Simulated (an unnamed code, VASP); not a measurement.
# One calculation of NiO2, two programs

The input INCAR:

```
SYSTEM = NiO2
  PREC = Accurate
  ENCUT = 700
  EDIFF = 1E-6
  ISMEAR = 0
  SIGMA = 0.05
  LREAL = .FALSE.
  LASPH = .TRUE.
  NELM = 120
  ALGO = Normal
  ISIF = 2
  LWAVE = .FALSE.
  LCHARG = .FALSE.
  GGA = PS
  NBANDS = 22
  GGA_COMPAT = .FALSE.
```

The input KPOINTS:

```
Automatic mesh
0
G
  12 12 6
  0 0 0
```

File POSCAR:

```
NiO2
1.0
    2.7304424938      0.0000000000      0.0000000000
   -1.3652212469      2.3646325632      0.0000000000
    0.0000000000      0.0000000000      5.1695467736
Ni O
1 2
Direct
    0.0000000000      0.0000000000      0.5000000000
    0.6666666667      0.3333333333      0.6750910825
    0.3333333333      0.6666666667      0.3249089175
```

Input for the unnamed code:

```yaml
crystal:
  lattice:
    - [2.7304424938, 0.0, 0.0]
    - [-1.3652212469, 2.3646325632, 0.0]
    - [0.0, 0.0, 5.1695467736]
  atoms:
    - { symbol: Ni, position: [0.0, 0.0, 0.5] }
    - { symbol: O, position: [0.6666666667, 0.3333333333, 0.6750910825] }
    - { symbol: O, position: [0.3333333333, 0.6666666667, 0.3249089175] }
basis:
  ecutwfc: 520.0
kpoints:
  mp_grid: { grid: [12, 12, 6] }
hamiltonian:
  xc: pbesol
scf:
  occupations: { method: gaussian, width: 0.05 }
output:
  forces: true
  stress: true
  eigenvalues: true
```

Alike in both runs: task single point; functional PBEsol; k mesh 12 × 12 × 6; occupations gaussian, width 0.05 eV; no spin polarisation.

|  | VASP | unnamed code |
| --- | --- | --- |
| version | VASP 6.6.1 | unnamed code |
| potentials or method | VASP PAW PBE potentials, release 64 (Ni_sv_GW, O) | scalar-relativistic, plane waves, PAW |
| plane-wave cutoff (eV) | 700 | 520 |
| valence electrons in the cell | 30 | 30 |

```csv
,VASP,unnamed code,unnamed code less VASP
gap on the k mesh at the Fermi level (eV),1.22,1.23,+0.012
least direct gap on the mesh (eV),1.50,1.51,+0.008
pressure (GPa),13.2,13.3,+0.06
"traceless stress, the component that is largest in VASP (GPa)",-3.97,-3.42,+0.556
rms of the force components (eV/Å),0.560,0.535,-0.0250
```

VASP's potentials were made for PBE, not for PBEsol. Atom by atom the forces differ by 0.025 eV/Å (rms over components).

Cost of the runs:

- unnamed code: 5.2 s of wall time on 1 thread of an Intel Xeon Platinum 8375C (Ice Lake), started by `dft run input.yaml --threads 1 --pin off --max-ram 2048MiB --backend cpu --events-out ev --progress --plain --runs-dir out`.

Each time is that of a single run on a shared host, so it is rough. A time includes anything else that the run computed. The unnamed code was a development build. These times show the scale of the cost.
